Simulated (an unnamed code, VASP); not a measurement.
**Two plane-wave programs on Bi**

```
Bi
1.0
     3.31031    0.00000    0.00000
     0.00000    3.31031    0.00000
     0.00000    0.00000    3.31031
Bi
1
Direct
  0.00000 0.00000 0.00000
```

Alike in both runs: functional PBE; k mesh 13 × 13 × 13; occupations fermi-dirac, width 0.05 eV; non-collinear spin, spin-orbit coupling.

The unnamed code relaxed the structure, and its values are those at the end. VASP's run is a single point on that final structure, the one shown.

```csv
,VASP,unnamed code
version,VASP 6.6.1,unnamed code
potentials or method,"VASP PAW PBE potentials, release 64 (Bi_d)","PAW with the unnamed code's default frozen-core files, fully relativistic files with spin-orbit coupling"
plane-wave cutoff (eV),520,420
valence electrons in the cell,15,15
```

|  | VASP | unnamed code | unnamed code less VASP |
| --- | --- | --- | --- |
| pressure (GPa) | -0.3 | 0.0 | +0.25 |

Time and hardware:

- unnamed code: 20 s of wall time on 2 threads of an Arm Neoverse V1, started by `dft run input.yaml --threads 2 --pin off --max-ram 6144MiB --backend cpu --events-out ev --progress --plain --runs-dir out`.

Each run was timed once on a shared host, so it is rough. The unnamed code's time covers its whole relaxation, of 4 steps. The unnamed code was a development build. These times show the scale of the cost.
